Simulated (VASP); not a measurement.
# BP in VASP: notebook, part 2 of 3

VASP 6.6.1.

## 5. Single point, PBEsol

INCAR reads:

```
SYSTEM = BP
ALGO = Normal
EDIFF = 1E-6
ENCUT = 520
GGA = PS
ISIF = 2
ISMEAR = 0
LASPH = .TRUE.
LCHARG = .FALSE.
LREAL = .FALSE.
LWAVE = .FALSE.
NBANDS = 16
NELM = 80
PREC = Accurate
SIGMA = 0.02
```

KPOINTS reads:

```
k-points
0
G
  8 8 6
  0 0 0
```

POSCAR reads:

```
BP
1.0
    2.3279037773      2.3279037773      0.0000000000
   -2.2590650944      2.2590650944      0.0000000000
    0.0000000000      0.0000000000      4.4881522270
B P
2 2
Direct
    0.0000000000      0.0000000000     -0.0012937794
    0.5000000000      0.5000000000      0.4987062206
    0.5000000000      0.0000000000      0.7512937794
    0.0000000000      0.5000000000      0.2512937794
```

Potentials or basis: VASP PAW PBE potentials, release 64 (B, P).

Started as:

```
cat potpaw_PBE.64/B/POTCAR potpaw_PBE.64/P/POTCAR > POTCAR
mpirun -np 1 vasp_std > vasp.out
```

OUTCAR:

```text
SYSTEM = BP
   EDIFF = 1E-6
   ENCUT = 520
   GGA = PS
   ISIF = 2
   ISMEAR = 0
   LASPH = .TRUE.
   LREAL = .FALSE.
   NELM = 80
   PREC = Accurate

 ion  position               nearest neighbor table
   1  0.000  0.000  0.999-   4 1.96   4 1.96   3 1.99   3 1.99
   2  0.500  0.500  0.499-   3 1.96   3 1.96   4 1.99   4 1.99
   3  0.500  0.000  0.751-   2 1.96   2 1.96   1 1.99   1 1.99
   4  0.000  0.500  0.251-   1 1.96   1 1.96   2 1.99   2 1.99

  LATTYP: Found a simple orthorhombic cell.
 ALAT       =     3.1948004948
 B/A-ratio  =     1.0304721998
 C/A-ratio  =     1.4048302028

  Lattice vectors:

 A1 = (   2.2590650944,  -2.2590650944,   0.0000000000)
 A2 = (   2.3279037773,   2.3279037773,   0.0000000000)
 A3 = (   0.0000000000,   0.0000000000,   4.4881522270)

Analysis of symmetry for initial positions (statically):
=====================================================================
 Subroutine PRICEL returns following result:

  LATTYP: Found a body centered orthorhombic cell.
 ALAT       =     3.1948004948
 B/A-ratio  =     1.0304721998
 C/A-ratio  =     1.4048302028

  Lattice vectors:

 A1 = (   2.2934844358,   0.0344193414,  -2.2440761135)
 A2 = (  -2.2934844358,  -0.0344193414,  -2.2440761135)
 A3 = (   0.0344193414,   2.2934844358,   2.2440761135)

   2 primitive cells build up your supercell.

 Routine SETGRP: Setting up the symmetry group for a
 simple orthorhombic supercell.

 Subroutine GETGRP returns: Found  4 space group operations
 (whereof  4 operations were pure point group operations)
 out of a pool of  8 trial point group operations.

The static configuration has the point symmetry C_2v.

Analysis of symmetry for dynamics (positions and initial velocities):
=====================================================================
 Subroutine PRICEL returns following result:

  LATTYP: Found a body centered orthorhombic cell.
 ALAT       =     3.1948004948
 B/A-ratio  =     1.0304721998
 C/A-ratio  =     1.4048302028

  Lattice vectors:

 A1 = (   2.2934844358,   0.0344193414,  -2.2440761135)
 A2 = (  -2.2934844358,  -0.0344193414,  -2.2440761135)
 A3 = (   0.0344193414,   2.2934844358,   2.2440761135)

   2 primitive cells build up your supercell.

 Routine SETGRP: Setting up the symmetry group for a
 simple orthorhombic supercell.

 Subroutine GETGRP returns: Found  4 space group operations
 (whereof  4 operations were pure point group operations)
 out of a pool of  8 trial point group operations.

The dynamic configuration has the point symmetry C_2v.

 Subroutine INISYM returns: Found  4 space group operations
 (whereof  4 operations are pure point group operations),
 and found     2 'primitive' translations

----------------------------------------------------------------------------------------

                                     Primitive cell

  volume of cell :      23.6027

  direct lattice vectors                    reciprocal lattice vectors
     2.293484436  0.034419341 -2.244076114     0.214785510  0.214785510 -0.222808842
    -2.293484436 -0.034419341 -2.244076113    -0.221330497  0.221330497 -0.222808842
     0.034419341  2.293484436  2.244076113    -0.006544987  0.436116007  0.000000000

  length of vectors
     3.208914638  3.208914638  3.208914638     0.376708655  0.384211085  0.436165116
[... 29 lines left out ...]
     0.000000000  0.000000000  0.000000000

 Subroutine IBZKPT returns following result:
 ===========================================

 Found    100 irreducible k-points:

 Following reciprocal coordinates:
            Coordinates               Weight
  0.000000  0.000000  0.000000      1.000000
  0.125000  0.000000  0.000000      2.000000
  0.250000  0.000000  0.000000      2.000000
  0.375000  0.000000  0.000000      2.000000
  0.500000  0.000000  0.000000      1.000000
  0.000000  0.125000  0.000000      2.000000
[... 16 lines left out ...]
  0.250000  0.500000  0.000000      2.000000
  0.375000  0.500000  0.000000      2.000000
 [... further k-points ...]
   k-points           NKPTS =    100   k-points in BZ     NKDIM =    100   number of bands    NBANDS=     16
   number of dos      NEDOS =    301   number of ions     NIONS =      4
   total plane-waves  NPLWV =  20736
   dimension x,y,z NGX =    24 NGY =   24 NGZ =   36
   dimension x,y,z NGXF=    48 NGYF=   48 NGZF=   72
   ions per type =               2   2
   NGX,Y,Z   is equivalent  to a cutoff of  12.12, 12.49, 13.33 a.u.
   NGXF,Y,Z  is equivalent  to a cutoff of  24.24, 24.98, 26.67 a.u.
 SYSTEM =  BP
   PREC   = accura    normal or accurate (medium, high low for compatibility)
   ISTART =      0    job   : 0-new  1-cont  2-samecut
   ICHARG =      2    charge: 1-file 2-atom 10-const
   ISPIN  =      1    spin polarized calculation?
   LNONCOLLINEAR =      F non collinear calculations
   LSORBIT =      F    spin-orbit coupling
   LASPH  =      T    aspherical Exc in radial PAW
   ENCUT  =  520.0 eV  38.22 Ry    6.18 a.u.   6.12  5.94  8.34*2*pi/ulx,y,z
   NELM   =     80;   NELMIN=  2; NELMDL= -5     # of ELM steps
   EDIFF  = 0.1E-05   stopping-criterion for ELM
   LREAL  =      F    real-space projection
   EDIFFG = 0.1E-04   stopping-criterion for IOM
   NSW    =      0    number of steps for IOM
   IBRION =     -1    ionic relax: 0-MD 1-quasi-New 2-CG
   NFREE  =      0    steps in history (QN), initial steepest desc. (CG)
   ISIF   =      2    stress and relaxation
   ISYM   =      2    0-nonsym 1-usesym 2-fastsym
   POTIM  = 0.5000    time-step for ionic-motion
   TEBEG  =    0.0;   TEEND  =   0.0 temperature during run
   PSTRESS=    0.0 pullay stress
   NELECT =      16.0000    total number of electrons
   NUPDOWN=      -1.0000    fix difference up-down
   EMIN   =  10.00;   EMAX   =-10.00  energy-range for DOS
   EFERMI =   0.00;   METHOD = LEGACY
   ISMEAR =     0;   SIGMA  =   0.02  broadening in eV -4-tet -1-fermi 0-gaus
   EFERMI_NEDOS =   21; number of points for ismear=-14 and -15
   IALGO  =     38    algorithm
   IMIX   =      4    mixing-type and parameters
     AMIX     =   0.40;   BMIX     =  1.00
     AMIX_MAG =   1.60;   BMIX_MAG =  1.00
  volume/ion in A,a.u.               =      11.80        79.64
  Fermi-wavevector in a.u.,A,eV,Ry     =   1.141435  2.156999 17.726663  1.302873
  Thomas-Fermi vector in A             =   2.278135
   LORBIT       =      0    0 simple, 1 ext, 2 COOP (PROOUT), +10 PAW based schemes
   GGA     = PS    functional components
   LHFCALC =     F    Hartree Fock is set to
   AEXX    =    0.0000 exact exchange contribution
   IVDW    =     0    specifies the selected vdW correction
   LEPSILON=     F    determine dielectric tensor
   LRPA    =     F    only Hartree local field effects (RPA)
 non-spin polarized calculation
 Gauss-broadening in eV      SIGMA  =   0.02
  energy-cutoff  :      520.00
  volume of cell :       47.21
 maximum number of plane-waves:      1292
   NGX = 13   NGY = 11   NGZ = 17

 number of electron      15.9999999 magnetization

 Free energy of the ion-electron system (eV)
  ---------------------------------------------------
  ext. energy  EPLUGINS =         0.00000000
  ---------------------------------------------------
  free energy    TOTEN  =       -27.30082963 eV

  energy without entropy =      -27.30082963  energy(sigma->0) =      -27.30082963

 E-fermi :   7.5024     XC(G=0): -11.0037

 val. band max:        7.4124638012   @ k =   0.0000   0.0000   0.0000
 cond. band min:       8.1586454867   @ k =   0.0000   0.0000   0.1667
 fundamental gap:      0.7461816856
 Fermi energy:         7.5024201439

 k-point     1 :       0.0000    0.0000    0.0000
  band No.  band energies     occupation
      1      -8.1222      2.00000
      2      -3.1680      2.00000
      3      -1.1268      2.00000
      4       2.7946      2.00000
      5       3.2775      2.00000
      6       7.1081      2.00000
[... 433 lines left out ...]
      3      -0.6379      2.00000
      4      -0.6379      2.00000
      5       3.0637      2.00000
      6       3.0637      2.00000
[... 8 lines left out ...]
     15      19.0135      0.00000
     16      19.0135      0.00000

 [... further k-points ...]
[... 5 lines left out ...]
  --------------------------------------------------------------------------------------
  -------------------------------------------------------------------------------------
  Total       -1.5218058     -1.5218058      0.0305135     -1.5592432      0.0000000      0.0000000
  in kB      -51.6509693    -51.6509693      1.0356471    -52.9216149      0.0000000      0.0000000
  external PRESSURE =     -34.0887638 kB  Pullay stress =       0.0000000 kB

 VOLUME and BASIS-vectors are now :
 -----------------------------------------------------------------------------
  energy-cutoff  :      520.00
  volume of cell :       47.21
      direct lattice vectors                 reciprocal lattice vectors
     2.327903777  2.327903777  0.000000000     0.214785510  0.214785510  0.000000000
    -2.259065094  2.259065094  0.000000000    -0.221330497  0.221330497  0.000000000
     0.000000000  0.000000000  4.488152227     0.000000000  0.000000000  0.222808842

 POSITION                                       TOTAL-FORCE (eV/Angst)
 -----------------------------------------------------------------------------------
      0.00000      0.00000      4.48235        -0.000000      0.000000     -0.000833
      0.03442      2.29348      2.23827        -0.000000     -0.000000     -0.000833
      1.16395      1.16395      3.37192         0.000000     -0.000000      0.000833
     -1.12953      1.12953      1.12784        -0.000000      0.000000      0.000833
 -----------------------------------------------------------------------------------
    total drift:                                0.000000     -0.000000      0.000086

  FREE ENERGIE OF THE ION-ELECTRON SYSTEM (eV)
  ---------------------------------------------------
  free  energy   TOTEN  =       -27.3008296278 eV

  energy  without entropy=      -27.3008296278  energy(sigma->0) =      -27.30082963
```

OSZICAR:

```text
N       E                     dE             d eps       ncg     rms          rms(c)
DAV:   1     0.297368346916E+02    0.29737E+02   -0.69731E+03  3200   0.895E+02
DAV:   2    -0.264537923344E+02   -0.56191E+02   -0.50845E+02  4544   0.152E+02
DAV:   3    -0.286626696868E+02   -0.22089E+01   -0.21960E+01  4352   0.281E+01
DAV:   4    -0.286773617662E+02   -0.14692E-01   -0.14690E-01  3880   0.277E+00
DAV:   5    -0.286775273908E+02   -0.16562E-03   -0.16561E-03  4376   0.286E-01    0.978E+00
DAV:   6    -0.275060478538E+02    0.11715E+01   -0.10965E+00  4072   0.654E+00    0.538E+00
DAV:   7    -0.273179230772E+02    0.18812E+00   -0.38998E-01  4224   0.356E+00    0.153E+00
DAV:   8    -0.273006887057E+02    0.17234E-01   -0.39442E-02  3888   0.125E+00    0.254E-01
DAV:   9    -0.273007067335E+02   -0.18028E-04   -0.22348E-03  4152   0.315E-01    0.903E-02
DAV:  10    -0.273008129374E+02   -0.10620E-03   -0.18823E-04  3928   0.826E-02    0.366E-02
DAV:  11    -0.273008291356E+02   -0.16198E-04   -0.17332E-05  4024   0.256E-02    0.286E-02
DAV:  12    -0.273008296278E+02   -0.49219E-06   -0.27478E-06  3672   0.951E-03
   1 F= -.27300830E+02 E0= -.27300830E+02  d E =-.481050E-13
```

It took 27 s on 1 thread of AMD EPYC 9R45 (Zen 5), shared host; peak memory 0.16 GiB.

What came out:

```
Free energy            : -27.3008 eV
Pressure               : -3.4 GPa
Band gap on the k mesh : 0.75 eV
```

Levels at points of the mesh, in eV from the valence-band top:
```csv
k point,band 5,band 6,band 7,band 8,band 9,band 10,band 11,band 12
"(0.00, 0.00, 0.00)",-4.13,-0.30,-0.07,0.00,0.75,1.42,3.02,3.10
"(0.50, 0.00, 0.00)",-5.32,-5.32,-2.06,-2.06,3.64,3.64,6.32,6.32
"(0.00, 0.50, 0.00)",-5.20,-5.20,-2.34,-2.34,3.25,3.25,6.06,6.06
"(0.50, 0.50, 0.00)",-4.18,-4.18,-4.13,-4.13,1.20,1.20,1.50,1.50
"(0.00, 0.00, 0.50)",-3.18,-3.18,-2.75,-2.75,1.43,1.43,4.73,4.73
"(0.50, 0.00, 0.50)",-1.87,-1.87,-1.67,-1.67,3.74,3.74,4.61,4.61
"(0.00, 0.50, 0.50)",-2.14,-2.14,-1.83,-1.83,3.24,3.24,4.23,4.23
"(0.50, 0.50, 0.50)",-5.81,-5.81,-5.63,-5.63,5.33,5.33,6.75,6.75
```

Caveat: the PAW data sets were made with another functional, which shifts forces and pressure a little. A k mesh can miss the band edges.

(Part 2 of 3 ends here.)
